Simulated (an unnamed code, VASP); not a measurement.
**Two plane-wave programs on Si12TeO23**

```xyz
36
Lattice="7.6036 4.3899 0.0000 -7.6036 4.3899 0.0000 0.0000 0.0000 8.5585" Properties=species:S:1:pos:R:3 pbc="T T T"
Si    2.5345    1.4633    8.8067
Si    0.0000    5.8533    7.8780
Si   -2.5345    1.4633    8.1308
Si    2.5345    1.4633    4.0310
Si    0.0000    5.8533    4.7069
Si   -2.5345    1.4633    4.9598
Si   -0.1294    2.9883    0.6541
Si    5.1872    3.0078    0.6541
Si   -5.0578    2.7837    0.6541
Si   -0.1181    3.0078    3.6251
Si    5.1985    2.9883    3.6251
Si   -5.0803    2.7837    3.6251
O    -1.0143    1.7629    0.0670
O    -3.5858    6.2613    0.7513
O     1.4653    6.3543   -0.2138
O     1.0513    1.8713    3.5280
O    -1.5202    6.1528    4.2122
O     3.6038    6.3543    4.4930
O    -4.6808    4.3647    3.5280
O     0.5007    4.3869    4.2122
O     5.3679    4.3338    4.4930
O     1.4395    2.5438    0.7513
O    -1.1665    6.8718   -0.2138
O    -3.5541    2.6301    0.0670
O    -1.3680    2.4818    4.4930
O     3.6295    2.5438    3.5280
O     1.0195    7.0200    4.2122
O     0.0000    5.8533    6.2917
O    -2.5345    1.4633    6.5460
O    -0.6778    3.3179    2.1396
O     5.7469    3.3179    2.1396
O    -5.0691    2.1440    2.1396
O    -5.4573    4.3647    0.7513
O    -0.2988    4.3338   -0.2138
O     4.5684    4.3869    0.0670
Te    2.5345    1.4633    6.4189
```

Alike in both runs: functional PBE; k mesh 3 × 3 × 2; occupations fermi-dirac, width 0.01 eV; no spin polarisation.

The unnamed code relaxed the structure, and its values are those at the end. VASP's run is a single point on that final structure, the one shown.

```csv
,VASP,unnamed code
version,VASP 6.6.1,unnamed code
potentials or method,"VASP PAW PBE potentials, release 64 (Si, O, Te)","plane-wave PAW, scalar-relativistic"
plane-wave cutoff (eV),520,420
valence electrons in the cell,192,202
```

The unnamed code gave:

```
gap on the k mesh at the Fermi level (eV) : 2.74
pressure (GPa)                            : 3.1
rms of the force components (eV/Å)        : 0.006
```

Problem. Estimate VASP's values.

Solution. gap on the k mesh at the Fermi level (eV): 2.72; pressure (GPa): 3.2; rms of the force components (eV/Å): 0.012.

VASP's potentials hold 192 valence electrons a cell and the unnamed code's 202, so a difference there can come from the potentials and not from the codes. The unnamed code's warnings: stress scf threshold loose.

Spin-orbit coupling is off throughout.

Time and hardware:

- unnamed code: 7.0 min of wall time on 1 thread of an Arm Neoverse V1, started by `dft run input.yaml --threads 1 --pin off --max-ram 3072MiB --backend cpu --events-out ev --progress --plain --runs-dir out`.

Each time is that of a single run on a shared host, so it is rough. The unnamed code's time covers its whole relaxation, of 9 steps. The unnamed code was a development build.
